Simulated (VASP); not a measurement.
A run of VASP 6.6.1 is set up as follows.

The input INCAR:

```
SYSTEM = Ga4P3N
PREC = Accurate
ENCUT = 520
EDIFF = 1E-6
ISMEAR = -1
SIGMA = 0.02
LREAL = .FALSE.
LASPH = .TRUE.
NELM = 60
ALGO = Normal
ISIF = 2
LWAVE = .FALSE.
LCHARG = .FALSE.
GGA = PE
NBANDS = 46
```

Contents of KPOINTS:

```
Automatic mesh
0
G
  6 6 6
  0 0 0
```

Contents of POSCAR:

```
Ga4P3N
1.0
    5.2139728300      0.0000000000      0.0000000000
    0.0000000000      5.2139728300      0.0000000000
    0.0000000000      0.0000000000      5.2139728300
N Ga P
1 4 3
Direct
    0.0000000000      0.0000000000      0.0000000000
    0.7722587181      0.7722587181      0.7722587181
    0.2277412819      0.2277412819      0.7722587181
    0.2277412819      0.7722587181      0.2277412819
    0.7722587181      0.2277412819      0.2277412819
    0.5000000000      0.5000000000      0.0000000000
    0.5000000000      0.0000000000      0.5000000000
    0.0000000000      0.5000000000      0.5000000000
```

Potentials or basis: VASP PAW PBE potentials, release 64 (N, Ga_d, P).

Launch:

```sh
$ cat potpaw_PBE.64/N/POTCAR potpaw_PBE.64/Ga_d/POTCAR potpaw_PBE.64/P/POTCAR > POTCAR
$ mpirun -np 1 vasp_std > vasp.out
```

(1) What does it give for the band gap on the k mesh?

(2) Predict the pressure.

(3) Estimate the largest force.

Answers

(1) zero (bands 36 and 37 overlap by 0.11 eV).

(2) 3.1 GPa.

(3) 0.022 eV/Å.

Caveat: the cell stands under pressure; semilocal functionals underestimate gaps, and a narrow one can read as zero.

Time and hardware: the PBE single point behind this (8 atoms in its input) needed 2.9 min of wall time on one MPI rank of Intel Xeon Platinum 8559C (Emerald Rapids). The host was shared with other jobs.
